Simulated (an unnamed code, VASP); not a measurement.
## ZnInGaO4 in VASP and in the unnamed code

INCAR

```
ALGO = Normal
EDIFF = 1E-6
ENCUT = 520
GGA = PE
ISIF = 2
ISMEAR = 0
LASPH = True
LCHARG = True
LELF = True
LREAL = False
LVHAR = True
LWAVE = False
NBANDS = 40
NELM = 60
PREC = Accurate
SIGMA = 0.05
```

The input KPOINTS:

```
k-points
0
Gamma
  12 12 12
```

Contents of POSCAR:

```
ZnInGaO4
1.0
    1.6803268679      0.9701371695      8.7134054620
   -1.6803268679      0.9701371695      8.7134054620
    0.0000000000     -1.9402743390      8.7134054620
Zn In Ga O
1 1 1 4
Direct
    0.2183820000      0.2183820000      0.2183820000
    0.0123318076      0.0123318076      0.0123318076
    0.7870340000      0.7870340000      0.7870340000
    0.2951430000      0.2951430000      0.2951430000
    0.7113580000      0.7113580000      0.7113580000
    0.1217170000      0.1217170000      0.1217170000
    0.8635990000      0.8635990000      0.8635990000
```

Input for the unnamed code:

```yaml
crystal:
  lattice:
    - [1.6803268679, 0.9701371695, 8.713405462]
    - [-1.6803268679, 0.9701371695, 8.713405462]
    - [0.0, -1.940274339, 8.713405462]
  atoms:
    - { symbol: Zn, position: [0.218382, 0.218382, 0.218382] }
    - { symbol: In, position: [0.0123318076, 0.0123318076, 0.0123318076] }
    - { symbol: Ga, position: [0.787034, 0.787034, 0.787034] }
    - { symbol: O, position: [0.295143, 0.295143, 0.295143] }
    - { symbol: O, position: [0.711358, 0.711358, 0.711358] }
    - { symbol: O, position: [0.121717, 0.121717, 0.121717] }
    - { symbol: O, position: [0.863599, 0.863599, 0.863599] }
basis:
  ecutwfc: 420
kpoints:
  mp_grid: { grid: [12, 12, 12] }
hamiltonian:
  xc: pbe
scf:
  occupations: { method: gaussian, width: 0.05 }
output:
  forces: true
  stress: true
  eigenvalues: true
```

Alike in both runs: task single point; functional PBE; k mesh 12 × 12 × 12; occupations gaussian, width 0.05 eV; no spin polarisation.

|  | VASP | unnamed code |
| --- | --- | --- |
| version | VASP 6.6.1 | unnamed code |
| potentials or method | VASP PAW PBE potentials, release 64 (Zn, In_d, Ga_d, O) | scalar-relativistic, plane waves, PAW |
| plane-wave cutoff (eV) | 520 | 420 |
| valence electrons in the cell | 62 | 62 |

VASP gave:

```
gap on the k mesh at the Fermi level (eV)                     : 0.61
least direct gap on the mesh (eV)                             : 0.61
pressure (GPa)                                                : 1.7
traceless stress, the component that is largest in VASP (GPa) : -3.97
rms of the force components (eV/Å)                            : 1.049
```

**Question.** Estimate the unnamed code's values.

**Answer.** gap on the k mesh at the Fermi level (eV): 0.64; least direct gap on the mesh (eV): 0.64; pressure (GPa): 1.1; traceless stress, the component that is largest in VASP (GPa): -3.96; rms of the force components (eV/Å): 1.035.

Atom by atom the forces differ by 0.014 eV/Å (rms over components).

How long it took:

|  | VASP | unnamed code |
| --- | --- | --- |
| wall time | not given | 14 s |
| run on | 1 core | 2 threads |
| processor | Intel Xeon Platinum 8259CL (Skylake/Cascade Lake) | Intel Xeon 6975P-C (Granite Rapids) |
| launch command | `mpirun -np 1 vasp_std > vasp.out` | `dft run input.yaml --threads 2 --pin off --max-ram 5120MiB --backend cpu --events-out ev --progress --plain --runs-dir out` |

Each time is that of a single run on a shared host, so it is rough. A run may also have computed things that aren't shown. The unnamed code was a development build. These times show the scale of the cost.
